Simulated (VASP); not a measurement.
Here is a VASP 6.6.1 calculation.

File POSCAR:

```
AlN
1.0
    3.1066937622      0.0000000000      0.0000000000
   -1.5533468811      2.6904757198      0.0000000000
    0.0000000000      0.0000000000      4.9785915530
Al N
2 2
Direct
    0.3333333333      0.6666666667     -0.0032954729
    0.6666666667      0.3333333333      0.4967045271
    0.3333333333      0.6666666667      0.3782954729
    0.6666666667      0.3333333333      0.8782954729
```

The input INCAR.step1:

```
ALGO = Normal
EDIFF = 1E-8
ENCUT = 500
GGA = CA
ISMEAR = 0
LASPH = True
LCHARG = False
LREAL = False
LWAVE = True
NELM = 80
PREC = Accurate
SIGMA = 0.01
```

INCAR.step2

```
ALGO = Exact
EDIFF = 1E-8
ENCUT = 500
GGA = CA
ISMEAR = 0
ISTART = 1
LASPH = True
LCHARG = False
LOPTICS = True
LREAL = False
LWAVE = True
NBANDS = 117
NELM = 1
PREC = Accurate
SIGMA = 0.01
```

Contents of INCAR.step3:

```
ALGO = EVGW0
EDIFF = 1E-8
ENCUT = 500
ENCUTGW = 60
GGA = CA
ISMEAR = 0
ISTART = 1
LASPH = True
LCHARG = False
LREAL = False
LWAVE = False
NBANDS = 117
NBANDSGW = 16
NELMGW = 1
NOMEGA = 48
PREC = Accurate
PRECFOCK = Fast
SIGMA = 0.01
```

Contents of KPOINTS:

```
k-points
0
Gamma
  6 6 2
```

Potentials or basis: VASP PAW LDA potentials, release 64 (Al_GW, N_GW).

Launch:

```console
$ cat potpaw_LDA.64/Al_GW/POTCAR potpaw_LDA.64/N_GW/POTCAR > POTCAR
$ cp INCAR.step1 INCAR
$ mpirun -np 1 vasp_std > vasp.out
$ cp INCAR.step2 INCAR
$ mpirun -np 1 vasp_std > vasp.out
$ cp INCAR.step3 INCAR
$ mpirun -np 1 vasp_std > vasp.out
```

(1) What does it give for the quasiparticle gap?

(2) Predict the least direct quasiparticle gap.

(3) Predict the band gap on the k mesh, mean-field level.

## Answers

(1) 5.44 eV.

(2) 5.44 eV.

(3) 4.26 eV, direct.

Caveat: the k points lie up to 0.63 Å⁻¹ apart; bands, screening cutoff and mesh are small and nothing is extrapolated, so the quasiparticle values aren't converged.

Run time: the VASP run behind this (4 atoms in its input) took 3.5 min on one MPI rank of Intel Xeon Platinum 8559C (Emerald Rapids). The host was shared with other jobs, which can slow a run.
